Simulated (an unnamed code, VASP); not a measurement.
# One calculation of Na, two programs

INCAR

```
PREC     = Accurate       # precision mode
ENCUT    = 520            # plane-wave cutoff, eV
EDIFF    = 1E-6           # SCF threshold, eV
ISMEAR   = -1             # smearing method
SIGMA    = 0.1            # smearing width, eV
LREAL    = F              # projectors in reciprocal space
LASPH    = T              # aspherical terms in the spheres
NELM     = 80             # most SCF steps
ALGO     = Normal         # electronic algorithm
ISIF     = 2              # what is computed and relaxed
LWAVE    = F              # write WAVECAR
LCHARG   = F              # write CHGCAR
GGA      = CA             # functional
NBANDS   = 18             # bands
```

File KPOINTS:

```
regular mesh
0
Gamma
  7 7 10
```

File POSCAR:

```
Na
1.0
    5.7369705068      0.0000000000      0.0000000000
   -2.8684852534      4.9683621996      0.0000000000
    0.0000000000      0.0000000000      3.3923624743
Na
3
Direct
    1.0000000000      1.0000000000      0.0000000000
    0.3333333333      0.6666666667      0.5000000000
    0.6666666667      0.3333333333      0.5000000000
```

Input for the unnamed code:

```yaml
crystal:
  lattice:
    - [5.7369705068, 0.0, 0.0]
    - [-2.8684852534, 4.9683621996, 0.0]
    - [0.0, 0.0, 3.3923624743]
  atoms:
    - { symbol: Na, position: [1.0, 1.0, 0.0] }
    - { symbol: Na, position: [0.3333333333, 0.6666666667, 0.5] }
    - { symbol: Na, position: [0.6666666667, 0.3333333333, 0.5] }
hamiltonian:
  xc: lda
  pseudopotentials:
    kind: paw
    paw:
      Na: "pseudopotentials/Na.paw"
basis:
  ecutwfc: 420
  fft_grid_basis: typed
kpoints:
  mp_grid: { grid: [7, 7, 10], shift: [0, 0, 0] }
magnetization:
  spin_polarized: false
scf:
  occupations: { method: fermi_dirac, width: 0.1 }
  lower_state_search: "off"
output:
  stress: true
  write_density: true
  write_potential: true
  elf: true
  volumetric_format: npy
```

Alike in both runs: task single point; functional LDA; k mesh 7 × 7 × 10; occupations fermi-dirac, width 0.1 eV; no spin polarisation.

```csv
,VASP,unnamed code
version,VASP 6.6.1,unnamed code
potentials or method,"VASP PAW LDA potentials, release 64 (Na_pv), cutoff 520 eV","plane waves (420 eV) with PAW, scalar-relativistic"
valence electrons in the cell,21,27
```

|  | VASP | unnamed code | unnamed code less VASP |
| --- | --- | --- | --- |
| pressure (GPa) | 0.4 | 0.4 | +0.02 |
| traceless stress, the component that is largest in VASP (GPa) | 0.13 | 0.13 | -0.002 |

LDA's correlation is that of Perdew and Zunger in VASP and of Perdew and Wang (1992) in the unnamed code. VASP's potentials hold 21 valence electrons a cell and the unnamed code's 27, so a difference there can come from the potentials and not from the codes.
